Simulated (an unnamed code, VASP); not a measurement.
# ZnGeN3: VASP beside the unnamed code

```
Zn Ge N
1.0
    -2.34380    2.34380    4.52532
     2.34380   -2.34380    4.52532
     2.34380    2.34380   -4.52532
Zn Ge N
2 2 6
Direct
  0.75000 0.25000 0.50000
  0.25000 0.75000 0.50000
  0.50000 0.50000 0.00000
  0.00000 0.00000 0.00000
  0.39703 0.89703 0.29406
  0.89703 0.60297 0.50000
  0.75000 0.75000 0.00000
  0.60297 0.10297 0.70594
  0.10297 0.39703 0.50000
  0.25000 0.25000 0.00000
```

Alike in both runs: functional PBE; k mesh 4 × 4 × 4; occupations gaussian, width 0.1 eV; no spin polarisation.

The unnamed code relaxed the structure, and its values are those at the end. VASP's run is a single point on that final structure, the one shown.

```csv
,VASP,unnamed code
version,VASP 6.6.1,unnamed code
potentials or method,"VASP PAW PBE potentials, release 64 (Zn, Ge_d, N_h)","scalar-relativistic, plane waves, PAW"
plane-wave cutoff (eV),1330,420
valence electrons in the cell,82,82
```

```csv
,VASP,unnamed code,unnamed code less VASP
gap on the k mesh at the Fermi level (eV),none,none,-
pressure (GPa),0.1,0.0,-0.04
rms of the force components (eV/Å),0.007,0.000,-0.0073
```

A gap of «none» marks a metal or a gap that the smearing closes.

The k mesh is coarse, so the values compare programs but aren't converged.

Run times:

|  | VASP | unnamed code |
| --- | --- | --- |
| wall time | not given | 75 s |
| run on | 1 core | 1 thread |
| processor | Intel Xeon Platinum 8375C (Ice Lake) | Intel Xeon Platinum 8375C (Ice Lake) |
| launch command | `mpirun -np 1 vasp_std > vasp.out` | `dft run input.yaml --threads 1 --pin off --max-ram 2560MiB --backend cpu --events-out ev --progress --plain --runs-dir out` |

Each time is that of a single run on a shared host, so it is rough. The unnamed code's time covers its whole relaxation, of 18 steps. The unnamed code was a development build.
